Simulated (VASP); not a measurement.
BeSn2S3:

```
CELL_PARAMETERS angstrom
4.10435 0.00000 0.00000
0.00000 2.06789 7.69048
0.00000 -2.06789 7.69048
ATOMIC_POSITIONS crystal
Be 0.00000 0.75134 0.75134
Sn 0.00000 0.09720 0.09720
Sn 0.50000 0.90377 0.90377
S 0.50000 0.24805 0.24805
S 0.00000 0.43815 0.43815
S 0.50000 0.56127 0.56127
```

The cell was generated, and may not be a known phase.

| Item | Value |
| --- | --- |
| Program | VASP 6.6.1 |
| Task | relaxation of cell and atoms |
| Functional | PBE |
| Potentials or basis | VASP PAW PBE potentials, release 64 (Be, Sn_d, S) |
| Cutoff | 600 eV |
| k mesh | 3 × 3 × 3 |
| Occupations | gaussian, width 0.15 eV |
| Spin | no spin polarisation |

At the start: pressure -4.1 GPa; volume 21.76 Å³/atom.

Q: Where does the relaxation end?

A: Over 21 steps the energy falls by 334.2 meV/atom and the volume is 22.53 Å³/atom (+3.5 %); space group Amm2 (No. 38, to 0.1 Å) before and after.

The path:
```tsv
step	energy change (eV)	largest force (eV/Å)	pressure (GPa)	volume (Å³)
1	0.0000	1.0402	-4.09	130.54
2	-0.5844	1.0198	-0.47	120.16
3	-0.7550	0.7280	4.09	112.52
4	-1.0849	0.5799	2.93	116.02
5	-1.3710	0.6826	2.83	121.56
6	-1.3811	0.7071	3.60	123.57
7	-1.5796	0.4267	-3.36	141.48
8	-1.5995	0.5163	-2.06	137.07
9	-1.8753	0.3784	-2.25	140.23
10	-1.9004	0.2721	-2.25	141.01
11	-1.9029	0.3798	3.51	130.19
12	-1.9752	0.3122	0.40	135.42
13	-1.9909	0.1251	0.01	136.01
14	-1.9909	0.1288	0.02	136.00
15	-1.9939	0.0820	-0.13	136.17
16	-1.9951	0.1434	-0.32	136.37
17	-1.9968	0.1396	-0.17	135.99
18	-1.9987	0.1294	0.26	134.98
19	-2.0009	0.1184	0.24	135.02
20	-2.0049	0.0835	0.20	135.13
21	-2.0053	0.0673	0.18	135.17
```

Final structure:
```
Be Sn S
1.0
     3.60309    0.00000    0.00000
     0.00000    1.77464   10.57000
     0.00000   -1.77464   10.57000
Be Sn S
1 2 3
Cartesian
  0.0000 0.0000 15.7528
  0.0000 0.0000 2.6975
  1.8015 0.0000 18.4953
  1.8015 0.0000 5.3008
  0.0000 0.0000 8.8669
  1.8015 0.0000 12.3022
```

Caveat: the k points lie up to 0.60 Å⁻¹ apart in the final cell; a cell axis changed by over 15 % at a fixed basis, so the end point is rough; the relaxation stopped at a loose force limit of 0.08 eV/Å, so its end isn't a converged minimum.

The PBE cell relaxation behind this (6 atoms in its input) took 16 min on one MPI rank of Intel Xeon Platinum 8259CL (Skylake/Cascade Lake). Launch command: `mpirun -np 1 vasp_std > vasp.out`. The host was shared, so the time is rough.
